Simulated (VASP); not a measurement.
**In2S: single point with PBE**

The system is In2S.

```
In S
1.0
     4.10487    0.00000    0.00000
    -2.05243    3.55492    0.00000
     0.00000    0.00000    5.61362
In S
2 1
Direct
  0.33333 0.66667 0.28793
  0.66667 0.33333 0.71207
  0.00000 0.00000 0.00000
```

The cell was generated, and may not be a known phase.

```json
{
  "Program": "VASP 6.6.1",
  "Task": "single point",
  "Functional": "PBE",
  "Potentials or basis": "VASP PAW PBE potentials, release 64 (In_d, S)",
  "Cutoff": "500 eV",
  "k mesh": "6 × 6 × 4",
  "Occupations": "gaussian, width 0.1 eV",
  "Spin": "no spin polarisation"
}
```

| Property | Result |
| --- | --- |
| Pressure | 0.0 GPa |
| Largest force | 0.164 eV/Å |
| Band gap on the k mesh | zero (bands 16 and 17 overlap by 1.02 eV) |

Forces on the atoms (eV/Å):
```
In   0.000  0.000  0.164
In   0.000  0.000 -0.164
S    0.000  0.000  0.000
```

Stress tensor (GPa, compression positive):
```
 0.17  0.00  0.00
 0.00  0.17  0.00
 0.00  0.00 -0.29
```

Levels at points of the mesh, in eV from the Fermi level:
| k point | band 12 | band 13 | band 14 | band 15 | band 16 | band 17 | band 18 | band 19 | band 20 | band 21 |
| --- | --- | --- | --- | --- | --- | --- | --- | --- | --- | --- |
| (0.00, 0.00, 0.00) | -6.31 | -5.70 | -2.65 | -2.65 | 0.39 | 1.40 | 2.77 | 2.77 | 6.37 | 6.41 |
| (0.50, 0.00, 0.00) | -6.94 | -3.88 | -3.56 | -3.48 | -2.26 | -0.63 | 2.80 | 3.43 | 3.68 | 4.23 |
| (0.00, 0.00, 0.50) | -7.76 | -2.72 | -2.65 | -2.65 | -1.99 | 3.69 | 3.69 | 3.71 | 4.29 | 4.48 |
| (0.50, 0.00, 0.50) | -6.43 | -4.90 | -4.77 | -3.30 | -0.60 | 0.01 | 1.72 | 2.87 | 4.18 | 5.84 |

Run time: 39 s on 1 thread of Intel(R) Xeon(R) Processor (Emerald Rapids), with other jobs on the host, peak memory 0.2 GiB.

Caveat: spin-orbit coupling is left out, which moves the levels of the heavy elements.
